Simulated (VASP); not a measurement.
A run of VASP 6.6.1 is set up as follows.

The input INCAR:

```
SYSTEM = Be4ZnTe
ALGO     = Normal         ! electronic algorithm
EDIFF    = 1E-7           ! SCF threshold, eV
EDIFFG   = -0.01          ! ionic threshold
ENCUT    = 600            ! plane-wave cutoff, eV
GGA      = PE             ! functional
GGA_COMPAT= .FALSE.      
IBRION   = 2              ! ionic algorithm
ISIF     = 3              ! what is computed and relaxed
ISMEAR   = 0              ! smearing method
LASPH    = .TRUE.         ! aspherical terms in the spheres
LCHARG   = .FALSE.        ! write CHGCAR
LREAL    = .FALSE.        ! projectors in reciprocal space
LWAVE    = .FALSE.        ! write WAVECAR
NELM     = 120            ! most SCF steps
NELMIN   = 4            
NSW      = 100            ! ionic steps
PREC     = Accurate       ! precision mode
SIGMA    = 0.1            ! smearing width, eV
```

The input KPOINTS:

```
k-points
0
G
  10 10 4
  0 0 0
```

Contents of POSCAR:

```
Be4ZnTe
1.0
    3.2635386928     -1.8487861748      0.0000000000
    3.2635386928      1.8487861748      0.0000000000
   -0.4060448982      0.0000000000      7.2265288192
Be Zn Te
4 1 1
Direct
    0.4021482832      0.4021482832      0.4524017856
    0.1892977016      0.1892977016      0.1665727819
    0.0773598061      0.0773598061      0.4552439591
    0.7311580627      0.7311580627      0.3532114047
    0.7535974039      0.7535974039      0.6513262272
    0.8491997598      0.8491997598      0.0112438414
```

Potentials or basis: VASP PAW PBE potentials, release 64 (Be, Zn, Te).

The run is started by

```sh
$ cat potpaw_PBE.64/Be/POTCAR potpaw_PBE.64/Zn/POTCAR potpaw_PBE.64/Te/POTCAR > POTCAR
$ mpirun -np 1 vasp_std > vasp.out
```

(1) Predict the band gap on the k mesh.

(2) Predict the relaxed cell.

(3) Estimate the relaxed volume.

(4) Predict the space group after relaxing (to 0.1 Å).

Results:

(1) zero (bands 13 and 14 overlap by 2.03 eV).

(2) a = 3.745 Å, b = 3.745 Å, c = 7.285 Å, α = 93.28°, β = 93.28°, γ = 59.41°.

(3) 14.63 Å³/atom.

(4) Cm (No. 8).

Caveat: spin-orbit coupling is left out, which moves the levels of the heavy elements.

A run of the PBE cell relaxation behind this (6 atoms in its input) took 21 min on one MPI rank of Intel Xeon Platinum 8259CL (Skylake/Cascade Lake). The host was shared with other jobs.
